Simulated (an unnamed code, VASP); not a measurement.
**BaTiO3 in VASP and in the unnamed code**

```xyz
5
Lattice="3.9940 0.0000 0.0000 0.0000 3.9940 0.0000 0.0000 0.0000 3.9940" Properties=species:S:1:pos:R:3 pbc="T T T"
Ba    1.9970    1.9970    1.9970
Ti    0.0000    0.0000    0.0000
O     1.9970    0.0000    0.0000
O     0.0000    1.9970    0.0000
O     0.0000    0.0000    1.9970
```

Alike in both runs: functional r2SCAN; k mesh 8 × 8 × 8; occupations gaussian, width 0.02 eV; no spin polarisation.

The unnamed code relaxed the structure, and its values are those at the end. VASP's run is a single point on that final structure, the one shown.

|  | VASP | unnamed code |
| --- | --- | --- |
| version | VASP 6.6.1 | unnamed code |
| potentials or method | VASP PAW PBE potentials, release 64 (Ba_sv, Ti_sv, O) | scalar-relativistic, plane waves, PAW |
| plane-wave cutoff (eV) | 520 | 500 |
| valence electrons in the cell | 40 | 40 |

```tsv
	VASP	unnamed code	unnamed code less VASP
gap on the k mesh at the Fermi level (eV)	2.15	2.17	+0.023
least direct gap on the mesh (eV)	2.30	2.28	-0.020
pressure (GPa)	2.0	0.0	-2.01
```

VASP's potentials were made for PBE, not for r2SCAN.

Neither program's run includes spin-orbit coupling.

How long it took:

- unnamed code: 16 s of wall time on 1 thread of an Intel Xeon 6975P-C (Granite Rapids), started by `dft run input.yaml --threads 1 --pin off --max-ram 2560MiB --backend cpu --events-out ev --progress --plain --runs-dir out`.

Each time is that of a single run on a shared host, so it is rough. The unnamed code's time covers its whole relaxation, of 4 steps. The unnamed code was a development build. These times show the scale of the cost.
